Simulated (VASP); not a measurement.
# Cs (Fd-3m) in VASP: notebook

Cs is run at these levels: PBE; tasks: electric field gradients.

Program: VASP 6.6.1. These are calculated values, not measurements. Logs are shortened: lines on timing, memory, paths and dates and some standing lists are left out, and cuts for length are marked.

**1. The cell of the first run**

Symmetry: Fd-3m, No. 227, cubic system. The conventional cell has a = 11.467 Å, b = 11.467 Å, c = 11.467 Å, α = 90.00°, β = 90.00°, γ = 90.00°.

This isn't the form of Cs at room conditions, which is bcc.

**2. Electric field gradients, PBE**

Input file INCAR:

```
ALGO = Normal
EDIFF = 1E-8
ENCUT = 520
GGA = PE
ISIF = 2
ISMEAR = -1
LASPH = T
LCHARG = F
LEFG = T
LREAL = F
LWAVE = F
NBANDS = 16
NELM = 80
PREC = Accurate
SIGMA = 0.05
```

Input file KPOINTS:

```
k-points
0
Gamma
  11 11 11
```

Input file POSCAR:

```
Cs
1.0
    0.0000000000      5.7337313891      5.7337313891
    5.7337313891      0.0000000000      5.7337313891
    5.7337313891      5.7337313891      0.0000000000
Cs
2
Direct
    0.0000000000      0.0000000000      0.0000000000
    0.2500000000      0.2500000000      0.2500000000
```

Potentials or basis: VASP PAW PBE potentials, release 64 (Cs_sv).

Launch:

```
$ cat potpaw_PBE.64/Cs_sv/POTCAR > POTCAR
$ mpirun -np 1 vasp_std > vasp.out
```

OUTCAR:

```text
EDIFF = 1E-8
   ENCUT = 520
   GGA = PE
   ISIF = 2
   ISMEAR = -1
   LASPH = T
   LREAL = F
   NELM = 80
   PREC = Accurate

 ion  position               nearest neighbor table
   1  0.000  0.000  0.000-
   2  0.250  0.250  0.250-

  LATTYP: Found a face centered cubic cell.
 ALAT       =    11.4674627782

  Lattice vectors:

 A1 = (   0.0000000000,   5.7337313891,   5.7337313891)
 A2 = (   5.7337313891,   0.0000000000,   5.7337313891)
 A3 = (   5.7337313891,   5.7337313891,   0.0000000000)

Analysis of symmetry for initial positions (statically):
=====================================================================
 Subroutine PRICEL returns:
 Original cell was already a primitive cell.

 Routine SETGRP: Setting up the symmetry group for a
 face centered cubic supercell.

 Subroutine GETGRP returns: Found 48 space group operations
 (whereof 24 operations were pure point group operations)
 out of a pool of 48 trial point group operations.

The static configuration has the point symmetry T_d .
 The point group associated with its full space group is O_h .

Analysis of symmetry for dynamics (positions and initial velocities):
=====================================================================
 Subroutine PRICEL returns:
 Original cell was already a primitive cell.

 Routine SETGRP: Setting up the symmetry group for a
 face centered cubic supercell.

 Subroutine GETGRP returns: Found 48 space group operations
 (whereof 24 operations were pure point group operations)
 out of a pool of 48 trial point group operations.

The dynamic configuration has the point symmetry T_d .
 The point group associated with its full space group is O_h .

 Subroutine INISYM returns: Found 48 space group operations
 (whereof 24 operations are pure point group operations),
 and found     1 'primitive' translations

----------------------------------------------------------------------------------------

                                     Primitive cell

  volume of cell :     377.0006

  direct lattice vectors                    reciprocal lattice vectors
     0.000000000  5.733731389  5.733731389    -0.087203248  0.087203248  0.087203248
     5.733731389  0.000000000  5.733731389     0.087203248 -0.087203248  0.087203248
[... 125 lines left out ...]
  ---------------------------------------------------
  ext. energy  EPLUGINS =         0.00000000
  ---------------------------------------------------
  free energy    TOTEN  =        -1.20469289 eV

  energy without entropy =       -1.19246852  energy(sigma->0) =       -1.19858071

 E-fermi :  -0.4147     XC(G=0):  -4.1962

 val. band max:       -0.4227542725   @ k =  -0.3636   0.4545   0.0909
 cond. band min:      -0.4033675279   @ k =  -0.4545   0.4545   0.0000
 fundamental gap:      0.0193867446
 Fermi energy:        -0.4147024679

 k-point     1 :       0.0000    0.0000    0.0000
  band No.  band energies     occupation
      1     -24.7514      2.00000
      2     -24.7368      2.00000
      3     -11.5891      2.00000
      4     -11.5891      2.00000
      5     -11.5891      2.00000
      6     -11.4998      2.00000
[... 433 lines left out ...]
      3     -11.5999      2.00000
      4     -11.5943      2.00000
      5     -11.5819      2.00000
      6     -11.5080      2.00000
[... 8 lines left out ...]
     15       1.1648      0.00000
     16       1.3606      0.00000

 [... further k-points ...]

------------------------ aborting loop because EDIFF is reached ----------------------------------------

  FORCE on cell =-STRESS in cart. coord.  units (eV):
  Direction    XX          YY          ZZ          XY          YZ          ZX
  --------------------------------------------------------------------------------------
  -------------------------------------------------------------------------------------
  Total       -0.0054535     -0.0054535     -0.0054535      0.0000000      0.0000000      0.0000000
  in kB       -0.0231765     -0.0231765     -0.0231765      0.0000000      0.0000000      0.0000000
  external PRESSURE =      -0.0231765 kB  Pullay stress =       0.0000000 kB

 VOLUME and BASIS-vectors are now :
 -----------------------------------------------------------------------------
  energy-cutoff  :      520.00
  volume of cell :      377.00
      direct lattice vectors                 reciprocal lattice vectors
     0.000000000  5.733731389  5.733731389    -0.087203248  0.087203248  0.087203248
     5.733731389  0.000000000  5.733731389     0.087203248 -0.087203248  0.087203248
     5.733731389  5.733731389  0.000000000     0.087203248  0.087203248 -0.087203248

 POSITION                                       TOTAL-FORCE (eV/Angst)
 -----------------------------------------------------------------------------------
      0.00000      0.00000      0.00000        -0.000000     -0.000000     -0.000000
      2.86687      2.86687      2.86687         0.000000      0.000000      0.000000
 -----------------------------------------------------------------------------------
    total drift:                                0.000000     -0.000000     -0.000000

  FREE ENERGIE OF THE ION-ELECTRON SYSTEM (eV)
  ---------------------------------------------------
  free  energy   TOTEN  =        -1.2046928888 eV

  energy  without entropy=       -1.1924685214  energy(sigma->0) =       -1.19858071

 Electric field gradients (V/A^2)
---------------------------------------------------------------------
 ion       V_xx      V_yy      V_zz      V_xy      V_xz      V_yz
---------------------------------------------------------------------
   1      -0.000    -0.000    -0.000    -0.001    -0.001    -0.001
   2      -0.000    -0.000    -0.000    -0.001    -0.001    -0.001
---------------------------------------------------------------------

 Electric field gradients after diagonalization (V/A^2)
 (convention: |V_zz| > |V_xx| > |V_yy|)
----------------------------------------------------------------------
 ion       V_xx      V_yy      V_zz     asymmetry (V_yy - V_xx)/ V_zz
----------------------------------------------------------------------
   1       0.001     0.001    -0.001       0.000
   2       0.001     0.001    -0.001       0.000
----------------------------------------------------------------------

           NMR quadrupolar parameters

 Cq : quadrupolar parameter    Cq=e*Q*V_zz/h
 eta: asymmetry parameters     (V_yy - V_xx)/ V_zz
 Q  : nuclear electric quadrupole moment in mb (millibarn)
----------------------------------------------------------------------
 ion       Cq(MHz)       eta       Q (mb)
----------------------------------------------------------------------
   1      -0.000       0.000       1.000
   2      -0.000       0.000       1.000
----------------------------------------------------------------------
```

OSZICAR:

```text
N       E                     dE             d eps       ncg     rms          rms(c)
DAV:   1     0.139361418085E+03    0.13936E+03   -0.51529E+03  1792   0.762E+02
DAV:   2     0.221993656819E+02   -0.11716E+03   -0.11259E+03  3016   0.137E+02
DAV:   3    -0.472255368678E+00   -0.22672E+02   -0.22566E+02  2216   0.629E+01
DAV:   4    -0.119635311806E+01   -0.72410E+00   -0.72395E+00  2544   0.133E+01
DAV:   5    -0.120227004667E+01   -0.59169E-02   -0.59168E-02  2392   0.126E+00    0.134E-01
DAV:   6    -0.120308777576E+01   -0.81773E-03   -0.26115E-03  2552   0.233E-01    0.892E-02
DAV:   7    -0.120440281914E+01   -0.13150E-02   -0.36327E-03  2336   0.230E-01    0.364E-02
DAV:   8    -0.120465820468E+01   -0.25539E-03   -0.38544E-04  2496   0.686E-02    0.113E-02
DAV:   9    -0.120468409796E+01   -0.25893E-04   -0.46215E-05  2344   0.262E-02    0.587E-03
DAV:  10    -0.120469087019E+01   -0.67722E-05   -0.16649E-05  2424   0.991E-03    0.205E-03
DAV:  11    -0.120469206140E+01   -0.11912E-05   -0.35553E-06  2464   0.631E-03    0.198E-03
DAV:  12    -0.120469299725E+01   -0.93585E-06   -0.41098E-07  2480   0.279E-03    0.406E-04
DAV:  13    -0.120469298369E+01    0.13555E-07   -0.55761E-08  1952   0.612E-04    0.238E-04
DAV:  14    -0.120469289484E+01    0.88850E-07   -0.47162E-09  2088   0.275E-04    0.391E-05
DAV:  15    -0.120469288883E+01    0.60072E-08   -0.65014E-10  1744   0.127E-04
   1 F= -.12046929E+01 E0= -.11985807E+01  d E =-.122244E-01
```

Wall time 2.8 min (1 thread of Intel Xeon 6975P-C (Granite Rapids), shared host); peak memory 0.66 GiB.

What came out:

```
Free energy                             : -1.2047 eV
Pressure                                : 0.0 GPa
Largest electric field gradient by atom : under 0.05 V/Å² on every atom
```

Caveat: spin-orbit coupling is left out, which moves the levels of the heavy elements.

**3. Electric field gradients, PBE (196.04 Å³/atom)**

This run uses another cell than the first one, of 196.04 Å³/atom.

Input file INCAR:

```
SYSTEM = Cs
PREC     = Accurate       ! precision mode
ENCUT    = 520            ! plane-wave cutoff, eV
EDIFF    = 1E-8           ! SCF threshold, eV
ISMEAR   = -1             ! smearing method
SIGMA    = 0.05           ! smearing width, eV
LREAL    = .FALSE.        ! projectors in reciprocal space
LASPH    = .TRUE.         ! aspherical terms in the spheres
NELM     = 60             ! most SCF steps
ALGO     = Normal         ! electronic algorithm
ISIF     = 2              ! what is computed and relaxed
LWAVE    = .FALSE.        ! write WAVECAR
LCHARG   = .FALSE.        ! write CHGCAR
GGA      = PE             ! functional
LEFG     = .TRUE.       
NBANDS   = 16             ! bands
```

Input file KPOINTS:

```
Automatic mesh
0
G
  11 11 11
  0 0 0
```

Input file POSCAR:

```
Cs
1.0
    0.0000000000      5.8091838759      5.8091838759
    5.8091838759      0.0000000000      5.8091838759
    5.8091838759      5.8091838759      0.0000000000
Cs
2
Direct
    0.0000000000      0.0000000000      0.0000000000
    0.2500000000      0.2500000000      0.2500000000
```

Potentials or basis: VASP PAW PBE potentials, release 64 (Cs_sv).

Launch:

```
$ cat potpaw_PBE.64/Cs_sv/POTCAR > POTCAR
$ mpirun -np 1 vasp_std > vasp.out
```

OUTCAR:

```text
SYSTEM = Cs
   PREC = Accurate
   ENCUT = 520
   EDIFF = 1E-8
   ISMEAR = -1
   LREAL = .FALSE.
   LASPH = .TRUE.
   NELM = 60
   ISIF = 2
   GGA = PE

 ion  position               nearest neighbor table
   1  0.000  0.000  0.000-
   2  0.250  0.250  0.250-

  LATTYP: Found a face centered cubic cell.
 ALAT       =    11.6183677518

  Lattice vectors:

 A1 = (   0.0000000000,   5.8091838759,   5.8091838759)
 A2 = (   5.8091838759,   0.0000000000,   5.8091838759)
 A3 = (   5.8091838759,   5.8091838759,   0.0000000000)

[... 667 lines left out ...]
  FREE ENERGIE OF THE ION-ELECTRON SYSTEM (eV)
  ---------------------------------------------------
  free  energy   TOTEN  =        -1.2036681790 eV

  energy  without entropy=       -1.1919570826  energy(sigma->0) =       -1.19781263

 Electric field gradients (V/A^2)
---------------------------------------------------------------------
 ion       V_xx      V_yy      V_zz      V_xy      V_xz      V_yz
---------------------------------------------------------------------
   1       0.000     0.000     0.000     0.001     0.001     0.001
   2       0.000     0.000     0.000     0.001     0.001     0.001
---------------------------------------------------------------------

 Electric field gradients after diagonalization (V/A^2)
 (convention: |V_zz| > |V_xx| > |V_yy|)
----------------------------------------------------------------------
 ion       V_xx      V_yy      V_zz     asymmetry (V_yy - V_xx)/ V_zz
----------------------------------------------------------------------
   1      -0.001    -0.001     0.001       0.000
   2      -0.001    -0.001     0.001       0.000
----------------------------------------------------------------------

           NMR quadrupolar parameters

 Cq : quadrupolar parameter    Cq=e*Q*V_zz/h
 eta: asymmetry parameters     (V_yy - V_xx)/ V_zz
 Q  : nuclear electric quadrupole moment in mb (millibarn)
----------------------------------------------------------------------
 ion       Cq(MHz)       eta       Q (mb)
----------------------------------------------------------------------
   1       0.000       0.000       1.000
   2       0.000       0.000       1.000
----------------------------------------------------------------------
```

It took 3.1 min on 1 thread of Intel Xeon 6975P-C (Granite Rapids), shared host; peak memory 0.74 GiB.

Results:

```
Free energy                             : -1.2037 eV
Pressure                                : 0.0 GPa
Largest electric field gradient by atom : under 0.05 V/Å² on every atom
```

Caveat: spin-orbit coupling is left out, which moves the levels of the heavy elements.
